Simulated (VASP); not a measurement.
Crystal: Al3N.

```xyz
4
Lattice="4.0108 0.0000 0.0000 -2.0054 3.4734 0.0000 0.0000 0.0000 4.2330" Properties=species:S:1:pos:R:3 pbc="T T T"
Al    0.0000    0.0000    2.1165
Al    0.0000    2.3156    0.0000
Al    2.0054    1.1578    0.0000
N     0.0000    0.0000    0.0000
```

The cell was generated, and may not be a known phase.

* Program: VASP 6.6.1
* Task: relaxation of cell and atoms
* Functional: PBE
* Potentials or basis: VASP PAW PBE potentials, release 64 (Al, N)
* Cutoff: 600 eV
* k mesh: 6 × 6 × 5
* Occupations: gaussian, width 0.2 eV
* Spin: no spin polarisation

At the start: pressure 12.4 GPa; volume 14.74 Å³/atom.

Q: How do energy, volume and symmetry change on relaxing?

A: Over 11 steps the energy falls by 520.4 meV/atom and the volume is 17.58 Å³/atom (+19.3 %); space group P6/mmm (No. 191, to 0.1 Å) before and after.

The path:
| step | energy change (eV) | largest force (eV/Å) | pressure (GPa) | volume (Å³) |
| --- | --- | --- | --- | --- |
| 1 | 0.0000 | 0.0000 | 12.40 | 58.97 |
| 2 | -1.1568 | 0.0000 | -4.15 | 68.78 |
| 3 | -1.2836 | 0.0000 | -7.09 | 72.25 |
| 4 | -1.3433 | 0.0000 | -10.48 | 79.15 |
| 5 | -1.7117 | 0.0000 | 5.38 | 73.33 |
| 6 | -2.0271 | 0.0000 | -2.96 | 75.43 |
| 7 | -2.0273 | 0.0000 | -2.69 | 75.35 |
| 8 | -2.0703 | 0.0000 | -1.78 | 72.49 |
| 9 | -2.0766 | 0.0000 | -1.24 | 71.08 |
| 10 | -2.0754 | 0.0000 | 1.36 | 69.53 |
| 11 | -2.0816 | 0.0000 | -0.04 | 70.34 |

Final structure:
```cif
data_structure
_symmetry_space_group_name_H-M 'P 1'
_symmetry_Int_Tables_number 1
_cell_length_a 4.8661
_cell_length_b 4.8661
_cell_length_c 3.4300
_cell_angle_alpha 90.000
_cell_angle_beta 90.000
_cell_angle_gamma 120.000
_cell_volume 70.34
loop_
_atom_site_label
_atom_site_type_symbol
_atom_site_fract_x
_atom_site_fract_y
_atom_site_fract_z
_atom_site_occupancy
Al1 Al 0.00000 0.00000 0.50000 1
Al2 Al 0.33333 0.66667 0.00000 1
Al3 Al 0.66667 0.33333 0.00000 1
N1 N 0.00000 0.00000 0.00000 1
```

Caveat: the volume moved by over 15 % at a fixed basis, so the end points are rough.

Timing: the PBE cell relaxation behind this (4 atoms in its input) took 2.4 min of wall time on one MPI rank of Intel Xeon 8481C. Command: `mpirun -np 1 vasp_std > vasp.out`. The host was shared with other jobs, which can slow a run.
